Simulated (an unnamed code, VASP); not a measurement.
## Si in VASP and in the unnamed code

```xyz
2
Lattice="-0.0758 2.7221 2.7221 2.7221 -0.0758 2.7221 2.6463 2.6463 0.0000" Properties=species:S:1:pos:R:3 pbc="T T T"
Si    0.0000    0.0000   -0.0190
Si    1.3232    1.3232    1.3801
```

Change from the starting cell: shear_xy strain -5.6%.

Alike in both runs: task single point; functional HSE06; k mesh 6 × 6 × 6; occupations fermi-dirac, width 0.02 eV; no spin polarisation.

|  | VASP | unnamed code |
| --- | --- | --- |
| version | VASP 6.6.1 | unnamed code |
| potentials or method | VASP PAW PBE potentials, release 64 (Si) | plane waves, PAW |
| plane-wave cutoff (eV) | 520 | 420 |
| valence electrons in the cell | 8 | 8 |

|  | VASP | unnamed code | unnamed code less VASP |
| --- | --- | --- | --- |
| pressure (GPa) | -0.5 | -0.1 | +0.34 |
| traceless stress, the component that is largest in VASP (GPa) | 4.57 | 4.54 | -0.028 |
| rms of the force components (eV/Å) | 0.004 | 0.000 | -0.0041 |

Atom by atom the forces differ by 0.004 eV/Å (rms over components). The functional is the same, so the differences come from potentials, cutoffs and numerics. The unnamed code's warnings: stress exchange threshold loose, stress scf threshold loose.
